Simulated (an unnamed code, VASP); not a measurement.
# Two plane-wave programs on As

```
As
1.0
     1.76909    1.02138    4.23619
    -1.76909    1.02138    4.23619
     0.00000   -2.04276    4.23619
As
2
Cartesian
  0.0000 0.0000 0.7333
  0.0000 0.0000 11.9753
```

Alike in both runs: task relaxation of cell and atoms; functional PBE; k mesh 6 × 6 × 6; occupations gaussian, width 0.1 eV; no spin polarisation.

|  | VASP | unnamed code |
| --- | --- | --- |
| version | VASP 6.6.1 | unnamed code |
| potentials or method | VASP PAW PBE potentials, release 64 (As), cutoff 500 eV | scalar-relativistic, plane waves, PAW |
| valence electrons in the cell | 10 | 30 |

VASP gave:

| Quantity | Value |
| --- | --- |
| gap on the k mesh at the Fermi level, each at its own relaxed structure (eV) | 1.47 |
| relaxed volume (Å³/atom) | 36.07 |
| relaxed cell length with the largest relative difference (Å) | 6.701 |

Q: Which values does the unnamed code return?

A: gap on the k mesh at the Fermi level, each at its own relaxed structure (eV): 1.15; relaxed volume (Å³/atom): 32.68; relaxed cell length with the largest relative difference (Å): 6.135.

One of these differences is far larger than is usual between the two programs; its cause wasn't traced. VASP's potentials hold 10 valence electrons a cell and the unnamed code's 30, so a difference there can come from the potentials and not from the codes.

Noted on VASP's run: the volume moved by over 15 %.
